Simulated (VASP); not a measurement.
A run of VASP 6.6.1 is set up as follows.

INCAR

```
  PREC = Accurate
  ENCUT = 500
  EDIFF = 1E-6
  ISMEAR = -1
  SIGMA = 0.05
  LREAL = F
  LASPH = T
  NELM = 120
  ALGO = Normal
  ISIF = 2
  LWAVE = F
  LCHARG = F
  GGA = PE
  NBANDS = 16
  GGA_COMPAT = F
```

KPOINTS

```
Automatic mesh
0
Gamma
  9 9 9
```

File POSCAR:

```
GaAs
1.0
    0.0000000000      2.6408563946      2.6408563946
    2.6408563946      0.0000000000      2.6408563946
    2.6408563946      2.6408563946      0.0000000000
Ga As
1 1
Direct
    0.0000000000      0.0000000000      0.0000000000
    0.5000000000      0.5000000000      0.5000000000
```

Potentials or basis: VASP PAW PBE potentials, release 64 (Ga_d, As).

The run is started by

```bash
$ cat potpaw_PBE.64/Ga_d/POTCAR potpaw_PBE.64/As/POTCAR > POTCAR
$ mpirun -np 1 vasp_std > vasp.out
```

(1) Estimate the band gap on the k mesh.

(2) Estimate the pressure.

## Answers

(1) zero (bands 9 and 10 overlap by 3.27 eV).

(2) 5.2 GPa.

Caveat: the cell stands under pressure.

The PBE single point behind this (2 atoms in its input) needed 15 s on one MPI rank of AMD EPYC 7R13 (Zen 3). The host was shared with other jobs.
